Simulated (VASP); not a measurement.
Write the native input for VASP 6.6.1 that does the following.

* Task: relaxation of cell and atoms
* Functional: PBE
* Potentials or basis: VASP PAW PBE potentials, release 64 (B, As)
* Cutoff: 500 eV
* k mesh: 4 × 4 × 4
* Occupations: gaussian, width 0.2 eV
* Spin: no spin polarisation
* Dipole correction: no
* Further INCAR settings: ALGO = Normal; EDIFF = 1e-07; IBRION = 2; EDIFFG = -0.08; NSW = 36; ISIF = 3

The structure of B2As3 lies in POSCAR:

```
B2As3
1.0
    4.5608060100      0.0000000000      0.0000000000
   -2.2804030100      3.9497738700      0.0000000000
    0.0000000000      0.0000000000      4.8314362700
B As
2 3
Direct
    0.3333333300      0.6666666700      0.5000000000
    0.6666666700      0.3333333300      0.5000000000
    0.5000000000      0.0000000000      0.0000000000
    0.0000000000      0.5000000000      0.0000000000
    0.5000000000      0.5000000000      0.0000000000
```

The cell was generated, and may not be a known phase.

One way to write it, as run:

INCAR

```
PREC     = Accurate       # precision mode
ENCUT    = 500            # plane-wave cutoff, eV
EDIFF    = 1E-7           # SCF threshold, eV
ISMEAR   = 0              # smearing method
SIGMA    = 0.2            # smearing width, eV
LREAL    = False          # projectors in reciprocal space
LASPH    = True           # aspherical terms in the spheres
NELM     = 120            # most SCF steps
ALGO     = Normal         # electronic algorithm
ISIF     = 3              # what is computed and relaxed
LWAVE    = False          # write WAVECAR
LCHARG   = False          # write CHGCAR
GGA      = PE             # functional
IBRION   = 2              # ionic algorithm
NSW      = 36             # ionic steps
EDIFFG   = -0.08          # ionic threshold
GGA_COMPAT= False        
NELMIN   = 4
```

KPOINTS

```
regular mesh
0
Gamma
  4 4 4
```

Potentials or basis: VASP PAW PBE potentials, release 64 (B, As).

Run with:

```sh
$ cat potpaw_PBE.64/B/POTCAR potpaw_PBE.64/As/POTCAR > POTCAR
$ mpirun -np 1 vasp_std > vasp.out
```

Results of the run:

The relaxed volume is 18.67 Å³/atom and the relaxed cell is a = 5.824 Å, b = 5.824 Å, c = 3.179 Å, α = 90.00°, β = 90.00°, γ = 120.00°. The space group after relaxing (to 0.1 Å) is P6/mmm (No. 191) and the energy gained by relaxing is 1272.0 meV/atom. The ionic steps are 10 and the pressure after relaxing is -0.6 GPa. The band gap on the k mesh is zero (an odd number of electrons rules out a gap without spin polarisation).

Caveat: the k points lie up to 0.49 Å⁻¹ apart in the final cell, too coarse for converged energies and pressures of a metal; a cell axis changed by over 15 % at a fixed basis, so the end point is rough; an odd number of electrons without spin polarisation forces a metal; a magnetic or distorted state may lie lower.

It took 4.8 min on 1 thread of Intel Xeon 8481C, with other jobs on the host, peak memory 0.21 GiB.
